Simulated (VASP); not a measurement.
# TmI4 (P3m1) in VASP: single point with PBE

Aim: the single point of TmI4 with PBE.

Everything below comes from runs of VASP 6.6.1. Logs are shortened: lines on timing, memory, paths and dates and some standing lists are left out, and cuts for length are marked.

### Step 1. The cell of the first run

It takes space group P3m1 (No. 156, trigonal). The conventional cell has a = 7.722 Å, b = 7.722 Å, c = 7.853 Å, α = 90.00°, β = 90.00°, γ = 120.00°. Tm (site symmetry 3m) has 4 I at 2.80 to 2.82 Å within 3.7 Å. Within 3.7 Å of I (site symmetry m) lie 1 Tm at 2.82 Å and 2 I at 3.64 Å. I (site symmetry 3m) has 1 Tm at 2.80 Å within 3.7 Å.

The cell was generated, and may not be a known phase.

### Step 2. Single point, PBE

INCAR

```
SYSTEM = TmI4
PREC     = Accurate       ! precision mode
ENCUT    = 500            ! plane-wave cutoff, eV
EDIFF    = 1E-6           ! SCF threshold, eV
ISMEAR   = 0              ! smearing method
SIGMA    = 0.2            ! smearing width, eV
LREAL    = .False.        ! projectors in reciprocal space
LASPH    = .True.         ! aspherical terms in the spheres
NELM     = 200            ! most SCF steps
ALGO     = Normal         ! electronic algorithm
ISIF     = 2              ! what is computed and relaxed
LWAVE    = .False.        ! write WAVECAR
LCHARG   = .False.        ! write CHGCAR
GGA      = PE             ! functional
NBANDS   = 26             ! bands
GGA_COMPAT= .False.      
LMAXMIX  = 6              ! l up to which the mixer works
```

KPOINTS

```
regular mesh
0
Gamma
  3 3 2
  0 0 0
```

POSCAR

```
TmI4
1.0
    7.7217850012      0.0000000000      0.0000000000
   -3.8608925006      6.6872619736      0.0000000000
    0.0000000000      0.0000000000      7.8528971212
Tm I
1 4
Direct
    0.6666666700      0.3333333300      0.4915981872
    0.8429355066      0.1570644934      0.2936606583
    0.8429355066      0.6858710032      0.2936606583
    0.3141289968      0.1570644934      0.2936606583
    0.6666666700      0.3333333300     -0.1512654420
```

Potentials or basis: VASP PAW PBE potentials, release 64 (Tm_3, I), 4f in core.

The run is started by

```sh
cat potpaw_PBE.64/Tm_3/POTCAR potpaw_PBE.64/I/POTCAR > POTCAR
mpirun -np 1 vasp_std > vasp.out
```

OUTCAR:

```text
SYSTEM = TmI4
   PREC = Accurate
   ENCUT = 500
   EDIFF = 1E-6
   ISMEAR = 0
   LREAL = .False.
   LASPH = .True.
   NELM = 200
   ISIF = 2
   GGA = PE

 ion  position               nearest neighbor table
   1  0.667  0.333  0.492-   5 2.80   3 2.82   4 2.82   2 2.82
   2  0.843  0.157  0.294-   1 2.82
   3  0.843  0.686  0.294-   1 2.82
   4  0.314  0.157  0.294-   1 2.82
   5  0.667  0.333  0.849-   1 2.80

  LATTYP: Found a hexagonal cell.
 ALAT       =     7.7217850012
 C/A-ratio  =     1.0169795093

  Lattice vectors:

 A1 = (   7.7217850012,   0.0000000000,   0.0000000000)
 A2 = (  -3.8608925006,   6.6872619736,   0.0000000000)
 A3 = (   0.0000000000,   0.0000000000,   7.8528971212)

Analysis of symmetry for initial positions (statically):
=====================================================================
 Subroutine PRICEL returns:
 Original cell was already a primitive cell.

 Routine SETGRP: Setting up the symmetry group for a
 hexagonal supercell.

 Subroutine GETGRP returns: Found  6 space group operations
 (whereof  6 operations were pure point group operations)
 out of a pool of 24 trial point group operations.

The static configuration has the point symmetry C_3v.

Analysis of symmetry for dynamics (positions and initial velocities):
=====================================================================
 Subroutine PRICEL returns:
 Original cell was already a primitive cell.

 Routine SETGRP: Setting up the symmetry group for a
 hexagonal supercell.

 Subroutine GETGRP returns: Found  6 space group operations
 (whereof  6 operations were pure point group operations)
 out of a pool of 24 trial point group operations.

The dynamic configuration has the point symmetry C_3v.

 Subroutine INISYM returns: Found  6 space group operations
 (whereof  6 operations are pure point group operations),
 and found     1 'primitive' translations

----------------------------------------------------------------------------------------

                                     Primitive cell

  volume of cell :     405.5048

[... 69 lines left out ...]
   ISPIN  =      1    spin polarized calculation?
   LNONCOLLINEAR =      F non collinear calculations
   LSORBIT =      F    spin-orbit coupling
   LASPH  =      T    aspherical Exc in radial PAW
   ENCUT  =  500.0 eV  36.75 Ry    6.06 a.u.  14.08 14.08 14.32*2*pi/ulx,y,z
   NELM   =    200;   NELMIN=  2; NELMDL= -5     # of ELM steps
   EDIFF  = 0.1E-05   stopping-criterion for ELM
   LREAL  =      F    real-space projection
   EDIFFG = 0.1E-04   stopping-criterion for IOM
   NSW    =      0    number of steps for IOM
   IBRION =     -1    ionic relax: 0-MD 1-quasi-New 2-CG
   NFREE  =      0    steps in history (QN), initial steepest desc. (CG)
   ISIF   =      2    stress and relaxation
   ISYM   =      2    0-nonsym 1-usesym 2-fastsym
   POTIM  = 0.5000    time-step for ionic-motion
   TEBEG  =    0.0;   TEEND  =   0.0 temperature during run
   PSTRESS=    0.0 pullay stress
   NELECT =      37.0000    total number of electrons
   NUPDOWN=      -1.0000    fix difference up-down
   EMIN   =  10.00;   EMAX   =-10.00  energy-range for DOS
   EFERMI =   0.00;   METHOD = LEGACY
   ISMEAR =     0;   SIGMA  =   0.20  broadening in eV -4-tet -1-fermi 0-gaus
   EFERMI_NEDOS =   21; number of points for ismear=-14 and -15
   IALGO  =     38    algorithm
   IMIX   =      4    mixing-type and parameters
     AMIX     =   0.40;   BMIX     =  1.00
     AMIX_MAG =   1.60;   BMIX_MAG =  1.00
  volume/ion in A,a.u.               =      81.10       547.30
  Fermi-wavevector in a.u.,A,eV,Ry     =   0.737016  1.392758  7.390578  0.543192
  Thomas-Fermi vector in A             =   1.830595
   LORBIT       =      0    0 simple, 1 ext, 2 COOP (PROOUT), +10 PAW based schemes
   GGA     = PE    functional components
   LHFCALC =     F    Hartree Fock is set to
   AEXX    =    0.0000 exact exchange contribution
   IVDW    =     0    specifies the selected vdW correction
   LEPSILON=     F    determine dielectric tensor
   LRPA    =     F    only Hartree local field effects (RPA)
 non-spin polarized calculation
 Gauss-broadening in eV      SIGMA  =   0.20
  energy-cutoff  :      500.00
  volume of cell :      405.50
 maximum number of plane-waves:     10326
   NGX = 29   NGY = 29   NGZ = 29

 number of electron      36.9999998 magnetization

 Free energy of the ion-electron system (eV)
  ---------------------------------------------------
  ext. energy  EPLUGINS =         0.00000000
  ---------------------------------------------------
  free energy    TOTEN  =       -14.48752230 eV

  energy without entropy =      -14.37972377  energy(sigma->0) =      -14.43362303

 E-fermi :  -2.0330     XC(G=0):  -5.1450

 val. band max:       -2.0905164600   @ k =   0.3333   0.0000   0.0000
 cond. band min:      -2.0107452199   @ k =   0.0000   0.0000   0.0000
 fundamental gap:      0.0797712401
 Fermi energy:        -2.0330441854

 k-point     1 :       0.0000    0.0000    0.0000
  band No.  band energies     occupation
      1     -26.9367      2.00000
      2     -26.9367      2.00000
      3     -26.8079      2.00000
      4     -13.8040      2.00000
      5     -13.2086      2.00000
      6     -13.2086      2.00000
[... 163 lines left out ...]
     25       4.2417      0.00000
     26       4.3066      0.00000

------------------------ aborting loop because EDIFF is reached ----------------------------------------

  FORCE on cell =-STRESS in cart. coord.  units (eV):
  Direction    XX          YY          ZZ          XY          YZ          ZX
  --------------------------------------------------------------------------------------
  -------------------------------------------------------------------------------------
  Total        1.7449900      1.7449900      0.9210833      0.0000000      0.0000000     -0.0000000
  in kB        6.8945763      6.8945763      3.6392638      0.0000000      0.0000000     -0.0000000
  external PRESSURE =       5.8094721 kB  Pullay stress =       0.0000000 kB

 VOLUME and BASIS-vectors are now :
 -----------------------------------------------------------------------------
  energy-cutoff  :      500.00
  volume of cell :      405.50
      direct lattice vectors                 reciprocal lattice vectors
     7.721785001  0.000000000  0.000000000     0.129503735  0.074769016  0.000000000
    -3.860892501  6.687261974  0.000000000     0.000000000  0.149538033  0.000000000
     0.000000000  0.000000000  7.852897121     0.000000000  0.000000000  0.127341538

 POSITION                                       TOTAL-FORCE (eV/Angst)
 -----------------------------------------------------------------------------------
      3.86089      2.22909      3.86047         0.000000      0.000000      0.016349
      5.90256      1.05033      2.30609         0.037999     -0.021939     -0.011416
      3.86089      4.58660      2.30609        -0.000000      0.043878     -0.011416
      1.81923      1.05033      2.30609        -0.037999     -0.021939     -0.011416
      3.86089      2.22909      6.66503         0.000000      0.000000      0.017899
 -----------------------------------------------------------------------------------
    total drift:                               -0.000097      0.000056      0.000611

  FREE ENERGIE OF THE ION-ELECTRON SYSTEM (eV)
  ---------------------------------------------------
  free  energy   TOTEN  =       -14.4875222953 eV

  energy  without entropy=      -14.3797237671  energy(sigma->0) =      -14.43362303
```

stdout:

```text
POSCAR found type information on POSCAR TmI
 POSCAR found :  2 types and       5 ions
 scaLAPACK will be used
 LDA part: xc-table for (Slater+PW92), standard interpolation
 POSCAR, INCAR and KPOINTS ok, starting setup
 FFT: planning ... GRIDC
 FFT: planning ... GRID_SOFT
 FFT: planning ... GRID
 WAVECAR not read
 entering main loop
```

Run time: 55 s. Hardware: 1 thread of Intel Xeon 6975P-C (Granite Rapids), shared host; peak memory 0.46 GiB.

What came out:

| Quantity | Value |
| --- | --- |
| Free energy | -14.4875 eV |
| Pressure | 0.6 GPa |
| Largest force | 0.045 eV/Å |
| Band gap on the k mesh | zero (an odd number of electrons rules out a gap without spin polarisation) |

Forces on the atoms (eV/Å):
```
Tm   0.000  0.000  0.016
I    0.038 -0.022 -0.011
I    0.000  0.044 -0.011
I   -0.038 -0.022 -0.011
I    0.000  0.000  0.018
```

Stress tensor (GPa, compression positive):
```
0.69 0.00 0.00
0.00 0.69 0.00
0.00 0.00 0.36
```

Caveat: the k points lie up to 0.40 Å⁻¹ apart, too coarse for converged energies and pressures of a metal; spin-orbit coupling is left out, which moves the levels of the heavy elements; this functional lacks dispersion, which binds layers or chains, so the pressure and a relaxed spacing across them are unreliable; the 4f electrons are frozen in the core, so they carry no moment and show no levels; an odd number of electrons without spin polarisation forces a metal; a magnetic or distorted state may lie lower; the run has no spin polarisation.

The gap in the log of VASP goes by the Fermi energy; the results here count the filled bands.